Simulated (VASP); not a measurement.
Ni:

```
Ni
1.0
     0.00000    1.71044    1.71044
     1.71044    0.00000    1.71044
     1.71044    1.71044    0.00000
Ni
1
Direct
  0.00000 0.00000 0.00000
```

Base run:

| Property | Result |
| --- | --- |
| Program | VASP 6.6.1 |
| Functional | LDA |
| Potentials or basis | VASP PAW LDA potentials, release 64 (Ni) |
| Cutoff | 600 eV |
| k mesh | 16 × 16 × 16 |
| Occupations | gaussian, width 0.03 eV |
| Spin | no spin polarisation |

Its results: band gap on the k mesh zero (bands 5 and 6 overlap by 1.08 eV); pressure -0.8 GPa.

Q: The run is repeated on the same cell with these changes: occupations from gaussian, width 0.03 eV to gaussian, width 0.3 eV. What comes out?

A: Band gap on the k mesh zero (bands 5 and 6 overlap by 1.09 eV); pressure 0.1 GPa.

Caveats: the run has no spin polarisation; so wide a smearing shifts energies and pressures (at least some runs).

Of two timed runs behind this (LDA single point), the shorter needed 14 s of wall time and the longer 20 s, on one MPI rank of Intel Xeon 8481C. Launch command: `mpirun -np 1 vasp_std > vasp.out`. The hosts were shared, so the times are rough.
